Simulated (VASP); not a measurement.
# SrTe (Pm-3m) in VASP: single point with PBE

Aim: the single point of SrTe with PBE.

Everything below comes from runs of VASP 6.6.1. Logs are shortened: lines on timing, memory, paths and dates and some standing lists are left out, and cuts for length are marked.

### Step 1. The cell of the first run

Symmetry: Pm-3m, No. 221, cubic system. The conventional cell has a = 4.088 Å, b = 4.088 Å, c = 4.088 Å, α = 90.00°, β = 90.00°, γ = 90.00°. Within 4.7 Å of Te (site symmetry m-3m) lie 8 Sr at 3.54 Å and 6 Te at 4.09 Å. Within 4.7 Å of Sr (site symmetry m-3m) lie 8 Te at 3.54 Å and 6 Sr at 4.09 Å.

### Step 2. Single point, PBE

The input, INCAR:

```
SYSTEM = SrTe
PREC = Accurate ; ENCUT = 500
EDIFF = 1E-6 ; ISMEAR = -1
SIGMA = 0.05 ; LREAL = .False.
LASPH = .True. ; NELM = 120
ALGO = Normal ; ISIF = 2
LWAVE = .False. ; LCHARG = .False.
GGA = PE ; NBANDS = 15
GGA_COMPAT = .False.
```

The input, KPOINTS:

```
regular mesh
0
Gamma
  7 7 7
  0 0 0
```

The input, POSCAR:

```
SrTe
1.0
    4.0879160000      0.0000000000      0.0000000000
    0.0000000000      4.0879160000      0.0000000000
    0.0000000000      0.0000000000      4.0879160000
Te Sr
1 1
Direct
    0.5000000000      0.5000000000      0.5000000000
    0.0000000000      0.0000000000      0.0000000000
```

Potentials or basis: VASP PAW PBE potentials, release 64 (Te, Sr_sv).

Launch:

```sh
$ cat potpaw_PBE.64/Te/POTCAR potpaw_PBE.64/Sr_sv/POTCAR > POTCAR
$ mpirun -np 1 vasp_std > vasp.out
```

OUTCAR:

```text
SYSTEM = SrTe
   PREC = Accurate
   ENCUT = 500
   EDIFF = 1E-6
   ISMEAR = -1
   LREAL = .False.
   LASPH = .True.
   NELM = 120
   ISIF = 2
   GGA = PE

 ion  position               nearest neighbor table
   1  0.500  0.500  0.500-   2 3.54   2 3.54   2 3.54   2 3.54   2 3.54   2 3.54   2 3.54   2 3.54

   2  0.000  0.000  0.000-   1 3.54   1 3.54   1 3.54   1 3.54   1 3.54   1 3.54   1 3.54   1 3.54

  LATTYP: Found a simple cubic cell.
 ALAT       =     4.0879160000

  Lattice vectors:

 A1 = (   4.0879160000,   0.0000000000,   0.0000000000)
 A2 = (   0.0000000000,   4.0879160000,   0.0000000000)
 A3 = (   0.0000000000,   0.0000000000,   4.0879160000)

Analysis of symmetry for initial positions (statically):
=====================================================================
 Subroutine PRICEL returns:
 Original cell was already a primitive cell.

 Routine SETGRP: Setting up the symmetry group for a
 simple cubic supercell.

 Subroutine GETGRP returns: Found 48 space group operations
 (whereof 48 operations were pure point group operations)
 out of a pool of 48 trial point group operations.

The static configuration has the point symmetry O_h .

Analysis of symmetry for dynamics (positions and initial velocities):
=====================================================================
 Subroutine PRICEL returns:
 Original cell was already a primitive cell.

 Routine SETGRP: Setting up the symmetry group for a
 simple cubic supercell.

 Subroutine GETGRP returns: Found 48 space group operations
 (whereof 48 operations were pure point group operations)
 out of a pool of 48 trial point group operations.

The dynamic configuration has the point symmetry O_h .

 Subroutine INISYM returns: Found 48 space group operations
 (whereof 48 operations are pure point group operations),
 and found     1 'primitive' translations

----------------------------------------------------------------------------------------

                                     Primitive cell

  volume of cell :      68.3134

  direct lattice vectors                    reciprocal lattice vectors
     4.087916000  0.000000000  0.000000000     0.244623422  0.000000000  0.000000000
     0.000000000  4.087916000  0.000000000     0.000000000  0.244623422  0.000000000
     0.000000000  0.000000000  4.087916000     0.000000000  0.000000000  0.244623422

  length of vectors
     4.087916000  4.087916000  4.087916000     0.244623422  0.244623422  0.244623422

  position of ions in fractional coordinates (direct lattice)
     0.500000000  0.500000000  0.500000000
     0.000000000  0.000000000  0.000000000

  ion indices of the primitive-cell ions
   primitive index   ion index
                 1           1
                 2           2

----------------------------------------------------------------------------------------

 KPOINTS: regular mesh

Automatic generation of k-mesh.
 Grid dimensions read from file:
 generate k-points for:    7    7    7

 Generating k-lattice:

  Cartesian coordinates                     Fractional coordinates (reciprocal lattice)
     0.034946203  0.000000000  0.000000000     0.142857143  0.000000000  0.000000000
     0.000000000  0.034946203  0.000000000     0.000000000  0.142857143  0.000000000
     0.000000000  0.000000000  0.034946203     0.000000000  0.000000000  0.142857143

  Length of vectors
     0.034946203  0.034946203  0.034946203

  Shift w.r.t. Gamma in fractional coordinates (k-lattice)
     0.000000000  0.000000000  0.000000000

 Subroutine IBZKPT returns following result:
 ===========================================

 Found     20 irreducible k-points:

 Following reciprocal coordinates:
            Coordinates               Weight
  0.000000  0.000000  0.000000      1.000000
  0.142857  0.000000  0.000000      6.000000
  0.285714  0.000000  0.000000      6.000000
  0.428571  0.000000  0.000000      6.000000
  0.142857  0.142857  0.000000     12.000000
  0.285714  0.142857  0.000000     24.000000
[... 12 lines left out ...]
  0.428571  0.428571  0.285714     24.000000
  0.428571  0.428571  0.428571      8.000000
   k-points           NKPTS =     20   k-points in BZ     NKDIM =     20   number of bands    NBANDS=     15
   number of dos      NEDOS =    301   number of ions     NIONS =      2
   total plane-waves  NPLWV =  27000
   dimension x,y,z NGX =    30 NGY =   30 NGZ =   30
   dimension x,y,z NGXF=    60 NGYF=   60 NGZF=   60
   ions per type =               1   1
   NGX,Y,Z   is equivalent  to a cutoff of  12.20, 12.20, 12.20 a.u.
   NGXF,Y,Z  is equivalent  to a cutoff of  24.40, 24.40, 24.40 a.u.
 SYSTEM =  SrTe
   PREC   = accura    normal or accurate (medium, high low for compatibility)
   ISTART =      0    job   : 0-new  1-cont  2-samecut
   ICHARG =      2    charge: 1-file 2-atom 10-const
   ISPIN  =      1    spin polarized calculation?
   LNONCOLLINEAR =      F non collinear calculations
   LSORBIT =      F    spin-orbit coupling
   LASPH  =      T    aspherical Exc in radial PAW
   ENCUT  =  500.0 eV  36.75 Ry    6.06 a.u.   7.45  7.45  7.45*2*pi/ulx,y,z
   NELM   =    120;   NELMIN=  2; NELMDL= -5     # of ELM steps
   EDIFF  = 0.1E-05   stopping-criterion for ELM
   LREAL  =      F    real-space projection
   EDIFFG = 0.1E-04   stopping-criterion for IOM
   NSW    =      0    number of steps for IOM
   IBRION =     -1    ionic relax: 0-MD 1-quasi-New 2-CG
   NFREE  =      0    steps in history (QN), initial steepest desc. (CG)
   ISIF   =      2    stress and relaxation
   ISYM   =      2    0-nonsym 1-usesym 2-fastsym
   POTIM  = 0.5000    time-step for ionic-motion
   TEBEG  =    0.0;   TEEND  =   0.0 temperature during run
   PSTRESS=    0.0 pullay stress
   NELECT =      16.0000    total number of electrons
   NUPDOWN=      -1.0000    fix difference up-down
   EMIN   =  10.00;   EMAX   =-10.00  energy-range for DOS
   EFERMI =   0.00;   METHOD = LEGACY
   ISMEAR =    -1;   SIGMA  =   0.05  broadening in eV -4-tet -1-fermi 0-gaus
   EFERMI_NEDOS =   21; number of points for ismear=-14 and -15
   IALGO  =     38    algorithm
   IMIX   =      4    mixing-type and parameters
     AMIX     =   0.40;   BMIX     =  1.00
     AMIX_MAG =   1.60;   BMIX_MAG =  1.00
  volume/ion in A,a.u.               =      34.16       230.50
  Fermi-wavevector in a.u.,A,eV,Ry     =   1.009128  1.906975 13.855344  1.018339
  Thomas-Fermi vector in A             =   2.142037
   LORBIT       =      0    0 simple, 1 ext, 2 COOP (PROOUT), +10 PAW based schemes
   GGA     = PE    functional components
   LHFCALC =     F    Hartree Fock is set to
   AEXX    =    0.0000 exact exchange contribution
   IVDW    =     0    specifies the selected vdW correction
   LEPSILON=     F    determine dielectric tensor
   LRPA    =     F    only Hartree local field effects (RPA)
 non-spin polarized calculation
  energy-cutoff  :      500.00
  volume of cell :       68.31
 maximum number of plane-waves:      1759
 NGX is ok and might be reduce to    30
   NGX = 15   NGY = 15   NGZ = 15

 number of electron      16.0000000 magnetization

 Free energy of the ion-electron system (eV)
  ---------------------------------------------------
  ext. energy  EPLUGINS =         0.00000000
  ---------------------------------------------------
  free energy    TOTEN  =        -7.78536759 eV

  energy without entropy =       -7.78535567  energy(sigma->0) =       -7.78536163

 E-fermi :   4.8216     XC(G=0):  -8.9443

 val. band max:        4.3892176455   @ k =   0.4286   0.4286   0.0000
 cond. band min:       5.2542803910   @ k =   0.4286   0.4286   0.0000
 fundamental gap:      0.8650627455
 Fermi energy:         4.8215591241

 k-point     1 :       0.0000    0.0000    0.0000
  band No.  band energies     occupation
      1     -31.5116      2.00000
      2     -13.4390      2.00000
      3     -13.4390      2.00000
      4     -13.4390      2.00000
      5      -6.5263      2.00000
      6       3.7998      2.00000
      7       3.7998      2.00000
      8       3.7998      2.00000
      9       5.4350      0.00001
     10       5.4350      0.00001
     11       6.2122      0.00000
     12       9.1442      0.00000
     13       9.1442      0.00000
     14       9.1442      0.00000
     15      12.9455      0.00000

 k-point     2 :       0.1429    0.0000    0.0000
  band No.  band energies     occupation
      1     -31.5100      2.00000
      2     -13.4771      2.00000
      3     -13.4354      2.00000
      4     -13.4354      2.00000
      5      -6.4140      2.00000
      6       2.6540      2.00000
      7       3.7585      2.00000
      8       3.7585      2.00000
      9       5.5624      0.00000
     10       6.0117      0.00000
     11       7.2275      0.00000
     12       9.2024      0.00000
     13       9.2088      0.00000
     14       9.2088      0.00000
     15      11.9734      0.00000

 k-point     3 :       0.2857    0.0000    0.0000
  band No.  band energies     occupation
      1     -31.5062      2.00000
      2     -13.5609      2.00000
      3     -13.4273      2.00000
      4     -13.4273      2.00000
      5      -6.1403      2.00000
      6       1.2318      2.00000
      7       3.6619      2.00000
      8       3.6619      2.00000
      9       5.9059      0.00000
     10       7.0292      0.00000
     11       8.7589      0.00000
     12       9.3423      0.00000
     13       9.4916      0.00000
     14       9.4916      0.00000
     15      10.5620      0.00000
[... 271 lines left out ...]
 k-point    19 :       0.4286    0.4286    0.2857
  band No.  band energies     occupation
      1     -31.4900      2.00000
      2     -13.5661      2.00000
      3     -13.5640      2.00000
      4     -13.5026      2.00000
      5      -5.4236      2.00000
      6       1.4342      2.00000
      7       1.4470      2.00000
      8       2.2103      2.00000
      9       6.4120      0.00000
     10       7.5519      0.00000
     11       7.6301      0.00000
     12      10.1042      0.00000
     13      10.4807      0.00000
     14      10.7810      0.00000
     15      11.3977      0.00000

 k-point    20 :       0.4286    0.4286    0.4286
  band No.  band energies     occupation
      1     -31.4872      2.00000
      2     -13.5565      2.00000
      3     -13.5542      2.00000
      4     -13.5542      2.00000
      5      -5.2566      2.00000
      6       1.3533      2.00000
      7       1.3533      2.00000
      8       1.4738      2.00000
      9       7.3285      0.00000
     10       7.7007      0.00000
     11       7.7007      0.00000
     12      10.7322      0.00000
     13      10.7322      0.00000
     14      10.7876      0.00000
     15      11.1312      0.00000

------------------------ aborting loop because EDIFF is reached ----------------------------------------

  FORCE on cell =-STRESS in cart. coord.  units (eV):
  Direction    XX          YY          ZZ          XY          YZ          ZX
  --------------------------------------------------------------------------------------
  -------------------------------------------------------------------------------------
  Total        0.0258391      0.0258391      0.0258391     -0.0000000     -0.0000000      0.0000000
  in kB        0.6060134      0.6060134      0.6060134     -0.0000000     -0.0000000      0.0000000
  external PRESSURE =       0.6060134 kB  Pullay stress =       0.0000000 kB

 VOLUME and BASIS-vectors are now :
 -----------------------------------------------------------------------------
  energy-cutoff  :      500.00
  volume of cell :       68.31
      direct lattice vectors                 reciprocal lattice vectors
     4.087916000  0.000000000  0.000000000     0.244623422  0.000000000  0.000000000
     0.000000000  4.087916000  0.000000000     0.000000000  0.244623422  0.000000000
     0.000000000  0.000000000  4.087916000     0.000000000  0.000000000  0.244623422

 POSITION                                       TOTAL-FORCE (eV/Angst)
 -----------------------------------------------------------------------------------
      2.04396      2.04396      2.04396         0.000000      0.000000      0.000000
      0.00000      0.00000      0.00000         0.000000      0.000000      0.000000
 -----------------------------------------------------------------------------------
    total drift:                                0.000000     -0.000000     -0.000000

  FREE ENERGIE OF THE ION-ELECTRON SYSTEM (eV)
  ---------------------------------------------------
  free  energy   TOTEN  =        -7.7853675928 eV

  energy  without entropy=       -7.7853556710  energy(sigma->0) =       -7.78536163
```

Run time: 34 s. Hardware: 1 thread of Intel Xeon 8259CL, shared host; peak memory 0.17 GiB.

What came out:

| Property | Result |
| --- | --- |
| Free energy | -7.7854 eV |
| Pressure | 0.1 GPa |
| Band gap on the k mesh | 0.87 eV, direct |

Levels at points of the mesh, in eV from the valence-band top:
```tsv
k point	band 4	band 5	band 6	band 7	band 8	band 9	band 10	band 11	band 12	band 13
(0.00, 0.00, 0.00)	-17.83	-10.92	-0.59	-0.59	-0.59	1.05	1.05	1.82	4.75	4.75
```

Caveat: spin-orbit coupling is left out, which moves the levels of the heavy elements. PBE gaps usually lie below the measured ones, often by a third to a half.
